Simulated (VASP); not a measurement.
Wanted: the native input for a VASP 6.6.1 run.

* Task: single point
* Functional: PBEsol
* Dispersion: D3(BJ)
* Potentials or basis: VASP PAW PBE potentials, release 64 (S, Mo_sv)
* Cutoff: 400 eV
* k mesh: 12 × 12 × 1
* Occupations: gaussian, width 0.04 eV
* Spin: no spin polarisation
* Dipole correction: yes
* Further INCAR settings: ALGO = Normal; EDIFF = 1e-06; NBANDS = 20; NELMDL = -8

The structure of MoS2 (v_r1.a) lies in POSCAR:

```
MoS2
1.0
    3.1203657833      0.0000000000      0.0000000000
   -1.5601828917      2.7023160375      0.0000000000
    0.0000000000      0.0000000000     24.4600000000
S Mo
2 1
Direct
    0.6666666667      0.3333333333      0.3166712966
    0.6666666667      0.3333333333      0.4442607556
    0.3333333333      0.6666666667      0.3805615595
```

One way to write it, as run:

INCAR

```
ALGO = Normal
DIPOL = 0.5 0.5 0.380
EDIFF = 1E-6
ENCUT = 400
GGA = PS
GGA_COMPAT = F
IDIPOL = 3
ISIF = 2
ISMEAR = 0
IVDW = 12
LASPH = T
LCHARG = F
LDIPOL = T
LREAL = F
LWAVE = F
NBANDS = 20
NELM = 120
NELMDL = -8
PREC = Accurate
SIGMA = 0.04
```

KPOINTS

```
k-points
0
Gamma
  12 12 1
```

Potentials or basis: VASP PAW PBE potentials, release 64 (S, Mo_sv).

Run with:

```bash
$ cat potpaw_PBE.64/S/POTCAR potpaw_PBE.64/Mo_sv/POTCAR > POTCAR
$ mpirun -np 1 vasp_std > vasp.out
```

It gave:

| Item | Value |
| --- | --- |
| Largest force | 0.088 eV/Å |
| Band gap on the k mesh | 1.88 eV, direct |
| Dispersion energy per atom | -0.250 eV |

Caveat: the PAW data sets were made with another functional, which shifts forces and pressure a little.

It took 95 s on 1 thread of Intel(R) Xeon(R) Platinum 8259CL CPU @ 2.50GHz (Skylake/Cascade Lake) (shared host), peak memory 0.26 GiB.
